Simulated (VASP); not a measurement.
Here is a VASP 6.6.1 calculation.

The input INCAR:

```
SYSTEM = Si3AsF
  PREC = Accurate
  ENCUT = 600
  EDIFF = 1E-6
  ISMEAR = 0
  SIGMA = 0.1
  LREAL = .FALSE.
  LASPH = .TRUE.
  NELM = 120
  ALGO = Normal
  ISIF = 2
  LWAVE = .FALSE.
  LCHARG = .FALSE.
  GGA = PE
  NBANDS = 20
  GGA_COMPAT = .FALSE.
```

The input KPOINTS:

```
Automatic mesh
0
G
  8 8 8
  0 0 0
```

File POSCAR:

```
Si3AsF
1.0
    4.4582017247      0.0000000000      0.0000000000
    0.0000000000      4.4582017247      0.0000000000
    0.0000000000      0.0000000000      4.4582017247
Si As F
3 1 1
Direct
    0.0000000000      0.5000000000      0.5000000000
    0.5000000000      0.0000000000      0.5000000000
    0.5000000000      0.5000000000      0.0000000000
    0.0000000000      0.0000000000      0.0000000000
    0.5000000000      0.5000000000      0.5000000000
```

Potentials or basis: VASP PAW PBE potentials, release 64 (Si, As, F).

Run with:

```sh
$ cat potpaw_PBE.64/Si/POTCAR potpaw_PBE.64/As/POTCAR potpaw_PBE.64/F/POTCAR > POTCAR
$ mpirun -np 1 vasp_std > vasp.out
```

**Question.** What does it give for the band gap on the k mesh?

**Answer.** Zero (bands 12 and 13 overlap by 2.29 eV).

**Question.** Estimate the pressure.

**Answer.** -0.1 GPa.

Time and hardware: the PBE single point behind this (5 atoms in its input) needed 54 s of wall time on one MPI rank of Intel Xeon 8481C. The host was shared with other jobs, which can slow a run.
